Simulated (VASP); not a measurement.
Input of a VASP 6.6.1 run:

File INCAR:

```
PREC = Accurate
ENCUT = 520
EDIFF = 1E-7
ISMEAR = -1
SIGMA = 0.01
LREAL = False
LASPH = True
NELM = 120
ALGO = Normal
ISIF = 2
LWAVE = False
LCHARG = False
GGA = PE
IBRION = 2
NSW = 90
EDIFFG = -0.02
NELECT = 162.0
GGA_COMPAT = False
NELMIN = 4
```

KPOINTS

```
Automatic mesh
0
Gamma
  1 1 1
  0.25 0.25 0.25
```

POSCAR

```
Hf6MgO16
1.0
   -0.8929106200      5.2124939800      5.2775973300
    4.2687115500      0.0000000000      5.2725637200
    5.1616221700      5.2124939800     -0.0050336100
Hf Mg O
6 1 16
Direct
    0.4468692300      0.2554254400      0.0362991000
    0.9079677400      0.7953281700      0.5010609800
    0.0273963800      0.7705236300      0.9297876000
    0.0562376300      0.2324407800      0.4751812900
    0.5581232200      0.7169334000      0.9798649400
    1.0015831200      0.2300878100      0.0324673900
    0.4868530000      0.7210540000      0.5550820000
    0.1351439000      0.8415200700      0.6076472400
    0.6351439000      0.3415200700      0.1076472400
    0.0903919600      0.4230710000      0.1448981600
    0.6053149200      0.9310241300      0.6556573500
    0.3648561000      0.6584799300      0.8923527600
    0.8648561000      0.1584799300      0.3923527600
    0.3801443100      0.1335954700      0.3519313000
    0.8944058700      0.5898563700      0.8667443500
    0.3016755900     -0.0070709300      0.0825177700
    0.8049605300      0.5434466800      0.5237112600
    0.0731061700      0.1054252000      0.7924560500
    0.5237112600      0.6278815400      0.3049605300
    0.1950394700      0.4565533200      0.4762887400
    0.6968023700      0.9598745200      0.9703372400
    0.4762887400      0.3721184600      0.6950394700
    0.9527655000      0.8851281100      0.1840357000
```

Potentials or basis: VASP PAW PBE potentials, release 64 (Hf_pv, Mg, O).

Command:

```console
$ cat potpaw_PBE.64/Hf_pv/POTCAR potpaw_PBE.64/Mg/POTCAR potpaw_PBE.64/O/POTCAR > POTCAR
$ mpirun -np 1 vasp_std > vasp.out
```

Task: Estimate the energy gained by relaxing.

Result: 173.3 meV/atom.

Forces in eV/Å, atoms in the order of the input:
```
Hf   0.002  0.004  0.004
Hf   0.000  0.009 -0.014
Hf  -0.002 -0.004  0.001
Hf   0.014  0.010  0.006
Hf  -0.007 -0.007  0.004
Hf   0.006 -0.008 -0.004
Mg   0.000  0.008 -0.002
O    0.001  0.002  0.006
O   -0.001 -0.001  0.001
O   -0.002  0.012  0.003
O    0.006  0.005  0.000
O    0.004 -0.008  0.001
O   -0.004  0.005  0.002
O   -0.002 -0.005 -0.008
O    0.000  0.001 -0.007
O    0.001  0.000 -0.004
O   -0.015  0.005  0.008
O    0.006 -0.016 -0.004
O   -0.015  0.005  0.004
O   -0.001 -0.005  0.004
O   -0.002 -0.008  0.000
O    0.002 -0.008  0.001
O    0.011  0.005 -0.001
```

Caveat: the k points lie up to 0.55 Å⁻¹ apart; the cell carries a net charge on a neutralising background, which shifts energy and pressure.

Run time: the PBE relaxation behind this (23 atoms in its input) needed 93 min of wall time on one MPI rank of virtual AMD Turin. The host was shared, so the time is rough.
